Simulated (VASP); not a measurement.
Wanted: the native input for a VASP 6.6.1 run.

```yaml
Task: single point
Functional: PBE
Potentials_or_basis: VASP PAW PBE potentials, release 64 (Li_sv, Br, F)
Cutoff: 750 eV
k_mesh: 4 × 4 × 2
Occupations: gaussian, width 0.15 eV
Spin: no spin polarisation
Dipole_correction: no
Further_INCAR_settings: ALGO = Normal; EDIFF = 1e-06; NBANDS = 30
```

The structure of Li4BrF3 lies in POSCAR:

```
Li4BrF3
1.0
    4.9606822698     -1.5877377803      0.0798994537
    4.9606822698      1.5877377803      0.0798994537
   -0.8317243741      0.0000000000      6.3157966109
Li Br F
4 1 3
Direct
    0.3722520382      0.3722520382      0.2426050817
    0.1360647572      0.1360647572      0.3969418865
    0.8639352428      0.8639352428      0.6030581135
    0.6277479618      0.6277479618      0.7573949183
    0.0000000000      0.0000000000      0.0000000000
    0.7685071949      0.7685071949      0.3254620270
    0.5000000000      0.5000000000      0.5000000000
    0.2314928051      0.2314928051      0.6745379730
```

The cell was generated, and may not be a known phase.

The input as run:

INCAR

```
PREC = Accurate
ENCUT = 750
EDIFF = 1E-6
ISMEAR = 0
SIGMA = 0.15
LREAL = False
LASPH = True
NELM = 120
ALGO = Normal
ISIF = 2
LWAVE = False
LCHARG = False
GGA = PE
NBANDS = 30
GGA_COMPAT = False
```

KPOINTS

```
regular mesh
0
Gamma
  4 4 2
```

Potentials or basis: VASP PAW PBE potentials, release 64 (Li_sv, Br, F).

Command:

```bash
$ cat potpaw_PBE.64/Li_sv/POTCAR potpaw_PBE.64/Br/POTCAR potpaw_PBE.64/F/POTCAR > POTCAR
$ mpirun -np 1 vasp_std > vasp.out
```

It gave:

```
Pressure               : -0.3 GPa
Largest force          : 0.055 eV/Å
Band gap on the k mesh : 3.55 eV
```

Caveat: the k points lie up to 0.52 Å⁻¹ apart.

It took 86 s on 1 thread of Intel Xeon 8481C, on a shared host, peak memory 0.36 GiB.
